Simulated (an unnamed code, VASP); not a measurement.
**Two plane-wave programs on Rh**

```xyz
2
Lattice="2.7310 0.0000 0.0000 -1.3655 2.3651 0.0000 0.0000 0.0000 4.4285" Properties=species:S:1:pos:R:3 pbc="T T T"
Rh    1.3655    0.7884    3.3214
Rh    0.0000    1.5767    1.1071
```

Alike in both runs: task single point; functional r2SCAN; k mesh 24 × 24 × 12; occupations gaussian, width 0.15 eV; no spin polarisation.

|  | VASP | unnamed code |
| --- | --- | --- |
| version | VASP 6.6.1 | unnamed code |
| potentials or method | VASP PAW PBE potentials, release 64 (Rh_pv) | scalar-relativistic, plane waves, PAW |
| plane-wave cutoff (eV) | 520 | 500 |
| valence electrons in the cell | 30 | 34 |

```tsv
	VASP	unnamed code	unnamed code less VASP
gap on the k mesh at the Fermi level (eV)	none	none	-
pressure (GPa)	-8.7	-9.6	-0.99
traceless stress, the component that is largest in VASP (GPa)	-1.00	-1.02	-0.016
```

VASP's potentials were made for PBE, not for r2SCAN. A gap of «none» marks a metal or a gap that the smearing closes. VASP's potentials hold 30 valence electrons a cell and the unnamed code's 34, so a difference there can come from the potentials and not from the codes.

Run times:

|  | VASP | unnamed code |
| --- | --- | --- |
| wall time | not given | 32 s |
| run on | 1 core | 1 thread |
| processor | Intel Xeon Platinum 8488C (Sapphire Rapids) | Intel Xeon Platinum 8259CL (Skylake/Cascade Lake) |
| launch command | `mpirun -np 1 vasp_std > vasp.out` | `dft run input.yaml --threads 1 --pin off --max-ram 2560MiB --backend cpu --events-out ev --progress --plain --runs-dir out` |

Each run was timed once on a host shared with other jobs, which can slow it. A time includes anything else that the run computed. The unnamed code was a development build.
